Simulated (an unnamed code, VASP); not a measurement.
## One calculation of AlN, two programs

Contents of INCAR:

```
SYSTEM = AlN
  PREC = Accurate
  ENCUT = 520
  EDIFF = 1E-6
  ISMEAR = 0
  SIGMA = 0.05
  LREAL = .False.
  LASPH = .True.
  NELM = 80
  ALGO = Normal
  ISIF = 2
  LWAVE = .False.
  LCHARG = .False.
  NBANDS = 26
```

File KPOINTS:

```
Automatic mesh
0
Gamma
  8 6 4
  0 0 0
```

Contents of POSCAR:

```
AlN
1.0
   -1.6378403119      2.8368226349      0.0000000000
    0.0000000000      0.0000000000      4.1006264518
    4.9135209358      2.8368226349      0.0000000000
Al N
4 4
Direct
    0.4205778951      0.7500000000      0.1149561462
    1.0000000000      0.7500000000      0.6666666667
    0.0000000000      0.2500000000      0.3333333333
    0.5000000000      0.2500000000      0.8333333333
    0.5000000000      0.2500000000      0.1666666667
    1.0000000000      0.2500000000      0.6666666667
    0.0000000000      0.7500000000      0.3333333333
    0.5000000000      0.7500000000      0.8333333333
```

Input for the unnamed code:

```yaml
crystal:
  lattice:
    - [-1.6378403119, 2.8368226349, 0.0]
    - [0.0, 0.0, 4.1006264518]
    - [4.9135209358, 2.8368226349, 0.0]
  atoms:
    - { symbol: Al, position: [0.4205778951, 0.75, 0.1149561462] }
    - { symbol: Al, position: [1.0, 0.75, 0.6666666667] }
    - { symbol: Al, position: [0.0, 0.25, 0.3333333333] }
    - { symbol: Al, position: [0.5, 0.25, 0.8333333333] }
    - { symbol: "N", position: [0.5, 0.25, 0.1666666667] }
    - { symbol: "N", position: [1.0, 0.25, 0.6666666667] }
    - { symbol: "N", position: [0.0, 0.75, 0.3333333333] }
    - { symbol: "N", position: [0.5, 0.75, 0.8333333333] }
basis:
  ecutwfc: 420
kpoints:
  mp_grid: { grid: [8, 6, 4] }
hamiltonian:
  xc: lda
  pseudopotentials: { kind: paw, paw: { folder: soft_1 } }
scf:
  occupations: { method: gaussian, width: 0.05 }
output:
  forces: true
  stress: true
  eigenvalues: true
```

Alike in both runs: task single point; functional LDA; k mesh 8 × 6 × 4; occupations gaussian, width 0.05 eV; no spin polarisation.

|  | VASP | unnamed code |
| --- | --- | --- |
| version | VASP 6.6.1 | unnamed code |
| potentials or method | VASP PAW LDA potentials, release 64 (Al, N), cutoff 520 eV | scalar-relativistic, plane waves, PAW |
| valence electrons in the cell | 32 | 32 |

|  | VASP | unnamed code | unnamed code less VASP |
| --- | --- | --- | --- |
| gap on the k mesh at the Fermi level (eV) | 2.90 | 2.90 | -0.002 |
| least direct gap on the mesh (eV) | 2.90 | 2.90 | -0.002 |
| pressure (GPa) | 6.7 | 5.9 | -0.79 |
| traceless stress, the component that is largest in VASP (GPa) | 12.54 | 12.06 | -0.474 |
| rms of the force components (eV/Å) | 2.324 | 2.290 | -0.0333 |

LDA's correlation is that of Perdew and Zunger in VASP and of Perdew and Wang (1992) in the unnamed code. Atom by atom the forces differ by 0.037 eV/Å (rms over components).

Time and hardware:

|  | unnamed code | VASP |
| --- | --- | --- |
| wall time | 10 s | not given |
| run on | 2 threads | 1 core |
| processor | Arm Neoverse N1 | AMD EPYC 9R45 (Zen 5) |
| launch command | `dft run input.yaml --threads 2 --pin off --max-ram 4096MiB --backend cpu --events-out ev --progress --plain --runs-dir out` | `mpirun -np 1 vasp_std > vasp.out` |

Each time is that of a single run on a host shared with other jobs, which can slow it. A time includes anything else that the run computed. The unnamed code was a development build.
